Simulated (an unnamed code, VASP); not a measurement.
## Na: VASP beside the unnamed code

The input INCAR:

```
SYSTEM = Na
PREC     = Accurate       ! precision mode
ENCUT    = 500            ! plane-wave cutoff, eV
EDIFF    = 1E-6           ! SCF threshold, eV
ISMEAR   = 0              ! smearing method
SIGMA    = 0.05           ! smearing width, eV
LREAL    = .FALSE.        ! projectors in reciprocal space
LASPH    = .TRUE.         ! aspherical terms in the spheres
NELM     = 200            ! most SCF steps
ALGO     = Normal         ! electronic algorithm
ISIF     = 2              ! what is computed and relaxed
LWAVE    = .FALSE.        ! write WAVECAR
LCHARG   = .TRUE.         ! write CHGCAR
LNONCOLLINEAR= .TRUE.         ! non-collinear magnetism
MAGMOM   = 0 0 0          ! initial moments
LORBIT   = 11             ! projections on sites
LSORBIT  = .TRUE.         ! spin-orbit coupling
GGA_COMPAT= .FALSE.      
LORBMOM  = .TRUE.       
GGA      = PE             ! functional
LVHAR    = .TRUE.       
NBANDS   = 18             ! bands
```

KPOINTS

```
regular mesh
0
G
  14 14 14
  0 0 0
```

POSCAR

```
Na
1.0
   -2.0983416308      2.0983416308      2.0983416308
    2.0983416308     -2.0983416308      2.0983416308
    2.0983416308      2.0983416308     -2.0983416308
Na
1
Direct
    0.0000000000      0.0000000000      0.0000000000
```

Input for the unnamed code:

```yaml
crystal:
  lattice:
    - [-2.098341619, 2.098341619, 2.098341619]
    - [2.098341619, -2.098341619, 2.098341619]
    - [2.098341619, 2.098341619, -2.098341619]
  atoms:
    - { symbol: Na, position: [0.0, 0.0, 0.0] }
basis:
  ecutwfc: 420
  ecutrho_ratio: 4
kpoints:
  mp_grid: { grid: [14, 14, 14] }
hamiltonian:
  xc: pbe
scf:
  occupations: { method: gaussian, width: 0.05 }
output:
  forces: true
  stress: true
  eigenvalues: true
  populations: true
magnetization:
  noncollinear: true
  spin_orbit: true
```

Alike in both runs: task single point; functional PBE; k mesh 14 × 14 × 14; occupations gaussian, width 0.05 eV; non-collinear spin, spin-orbit coupling.

|  | VASP | unnamed code |
| --- | --- | --- |
| version | VASP 6.6.1 | unnamed code |
| potentials or method | VASP PAW PBE potentials, release 64 (Na_pv) | plane waves, PAW |
| plane-wave cutoff (eV) | 500 | 420 |
| valence electrons in the cell | 7 | 9 |

|  | VASP | unnamed code | unnamed code less VASP |
| --- | --- | --- | --- |
| pressure (GPa) | -0.1 | 0.0 | +0.07 |

VASP's potentials hold 7 valence electrons a cell and the unnamed code's 9, so a difference there can come from the potentials and not from the codes.
